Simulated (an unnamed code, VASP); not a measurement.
## One calculation of B, two programs

File INCAR:

```
SYSTEM = B
  PREC = Accurate
  ENCUT = 600
  EDIFF = 1E-6
  ISMEAR = 0
  SIGMA = 0.02
  LREAL = Auto
  LASPH = .True.
  NELM = 60
  ALGO = Normal
  ISIF = 3
  LWAVE = .False.
  LCHARG = .False.
  GGA = PE
  IBRION = 2
  NSW = 100
  EDIFFG = -0.005
  KPAR = 4
```

File KPOINTS:

```
regular mesh
0
Gamma
  6 6 4
  0 0 0
```

Contents of POSCAR:

```
B
1.0
    5.0316443900      0.0000000000      0.0000000000
    0.0000000000      5.5996521400      0.0000000000
    0.0000000000      0.0000000000      6.9388463900
B
28
Direct
    0.6531271600      0.9070999000      0.2918777100
    0.3468728400      0.0929001000      0.2918777100
    0.1531271600      0.5929001000      0.2081222900
    0.8468728400      0.4070999000      0.2081222900
    0.3468728400      0.0929001000      0.7081222900
    0.6531271600      0.9070999000      0.7081222900
    0.8468728400      0.4070999000      0.7918777100
    0.1531271600      0.5929001000      0.7918777100
    0.1479907600      0.7709632500      0.0000000000
    0.8520092400      0.2290367500      0.0000000000
    0.6479907600      0.7290367500      0.5000000000
    0.3520092400      0.2709632500      0.5000000000
    0.8358032500      0.9922856100      0.5000000000
    0.1641967500      0.0077143900      0.5000000000
    0.3358032500      0.5077143900      0.0000000000
    0.6641967500      0.4922856100      0.0000000000
    0.3393255500      0.7807524000      0.3746740300
    0.6606744500      0.2192476000      0.3746740300
    0.8393255500      0.7192476000      0.1253259700
    0.1606744500      0.2807524000      0.1253259700
    0.6606744500      0.2192476000      0.6253259700
    0.3393255500      0.7807524000      0.6253259700
    0.1606744500      0.2807524000      0.8746740300
    0.8393255500      0.7192476000      0.8746740300
    0.1699323800      0.5195258900      0.5000000000
    0.8300676200      0.4804741100      0.5000000000
    0.6699323800      0.9804741100      0.0000000000
    0.3300676200      0.0195258900      0.0000000000
```

Input for the unnamed code:

```yaml
crystal:
  lattice:
    - [5.03164439, 0.0, 0.0]
    - [0.0, 5.59965214, 0.0]
    - [0.0, 0.0, 6.93884639]
  atoms:
    - { symbol: B, position: [0.65312716, 0.9070999, 0.29187771] }
    - { symbol: B, position: [0.34687284, 0.0929001, 0.29187771] }
    - { symbol: B, position: [0.15312716, 0.5929001, 0.20812229] }
    - { symbol: B, position: [0.84687284, 0.4070999, 0.20812229] }
    - { symbol: B, position: [0.34687284, 0.0929001, 0.70812229] }
    - { symbol: B, position: [0.65312716, 0.9070999, 0.70812229] }
    - { symbol: B, position: [0.84687284, 0.4070999, 0.79187771] }
    - { symbol: B, position: [0.15312716, 0.5929001, 0.79187771] }
    - { symbol: B, position: [0.14799076, 0.77096325, 0.0] }
    - { symbol: B, position: [0.85200924, 0.22903675, 0.0] }
    - { symbol: B, position: [0.64799076, 0.72903675, 0.5] }
    - { symbol: B, position: [0.35200924, 0.27096325, 0.5] }
    - { symbol: B, position: [0.83580325, 0.99228561, 0.5] }
    - { symbol: B, position: [0.16419675, 0.00771439, 0.5] }
    - { symbol: B, position: [0.33580325, 0.50771439, 0.0] }
    - { symbol: B, position: [0.66419675, 0.49228561, 0.0] }
    - { symbol: B, position: [0.33932555, 0.7807524, 0.37467403] }
    - { symbol: B, position: [0.66067445, 0.2192476, 0.37467403] }
    - { symbol: B, position: [0.83932555, 0.7192476, 0.12532597] }
    - { symbol: B, position: [0.16067445, 0.2807524, 0.12532597] }
    - { symbol: B, position: [0.66067445, 0.2192476, 0.62532597] }
    - { symbol: B, position: [0.33932555, 0.7807524, 0.62532597] }
    - { symbol: B, position: [0.16067445, 0.2807524, 0.87467403] }
    - { symbol: B, position: [0.83932555, 0.7192476, 0.87467403] }
    - { symbol: B, position: [0.16993238, 0.51952589, 0.5] }
    - { symbol: B, position: [0.83006762, 0.48047411, 0.5] }
    - { symbol: B, position: [0.66993238, 0.98047411, 0.0] }
    - { symbol: B, position: [0.33006762, 0.01952589, 0.0] }
basis:
  ecutwfc: 420
kpoints:
  mp_grid: { grid: [6, 6, 4] }
hamiltonian:
  xc: pbe
scf:
  occupations: { method: gaussian, width: 0.02 }
output:
  forces: true
  stress: true
  eigenvalues: true
relax:
  adjacent_minimum: "off"
  f_tol: 0.005
  max_steps: 80
  cell: { stress_tol: 0.05 }
```

Alike in both runs: task relaxation of cell and atoms; functional PBE; k mesh 6 × 6 × 4; occupations gaussian, width 0.02 eV; no spin polarisation.

|  | VASP | unnamed code |
| --- | --- | --- |
| version | VASP 6.6.1 | unnamed code |
| potentials or method | VASP PAW PBE potentials, release 64 (B) | scalar-relativistic, plane waves, PAW |
| plane-wave cutoff (eV) | 600 | 420 |
| valence electrons in the cell | 84 | 84 |

|  | VASP | unnamed code | unnamed code less VASP |
| --- | --- | --- | --- |
| gap on the k mesh at the Fermi level, each at its own relaxed structure (eV) | 1.53 | 1.54 | +0.006 |
| relaxed volume (Å³/atom) | 6.99 | 6.99 | +0.001 |
| relaxed length of the cell vector where the two differ most in proportion (Å) | 5.608 | 5.608 | +0.0005 |

How long it took:

- unnamed code: 60 s of wall time on 8 threads of an Intel Xeon at 2.5 GHz (Skylake/Cascade Lake), started by `dft run input.yaml --threads 8 --pin off --max-ram 22528MiB --backend cpu --events-out ev --progress --plain --runs-dir out`.

Each run was timed once on a shared host, so it is rough. The unnamed code's time covers its whole relaxation, of 5 steps. The unnamed code was a development build.
